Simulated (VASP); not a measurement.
Here is a VASP 6.6.1 calculation.

File INCAR:

```
PREC = Accurate ; ENCUT = 520
EDIFF = 1E-8 ; ISMEAR = 0
SIGMA = 0.01 ; LREAL = False
LASPH = True ; NELM = 120
ALGO = Normal ; ISIF = 2
LWAVE = False ; LCHARG = False
GGA = PE ; LEPSILON = True
GGA_COMPAT = False
```

File KPOINTS:

```
regular mesh
0
Gamma
  5 5 5
```

File POSCAR:

```
CaF2
1.0
    3.8622170000      0.0000000000      0.0000000000
    1.9311085000      3.3447780369      0.0000000000
    1.9311085000      1.1149260123      3.1534869753
Ca F
1 2
Direct
    0.0000000000      0.0000000000      0.0000000000
    0.2500000000      0.2500000000      0.2500000000
    0.7500000000      0.7500000000      0.7500000000
```

Potentials or basis: VASP PAW PBE potentials, release 64 (Ca_sv, F).

Run with:

```console
$ cat potpaw_PBE.64/Ca_sv/POTCAR potpaw_PBE.64/F/POTCAR > POTCAR
$ mpirun -np 1 vasp_std > vasp.out
```

(1) What does it give for the electronic dielectric tensor (diagonal)?

(2) Estimate the Born charges (mean of the diagonal).

(3) Predict the band gap on the k mesh.

Answers

(1) 2.27.

(2) Ca +2.37; F -1.18 e.

(3) 7.34 eV (least direct gap 7.53 eV).

Caveat: an odd mesh through Γ misses points on the zone boundary, where band edges can lie.

Run time: the VASP run behind this (3 atoms in its input) took 2.9 min of wall time on one MPI rank of AMD EPYC 7R13 (Zen 3). The host was shared, so the time is rough.
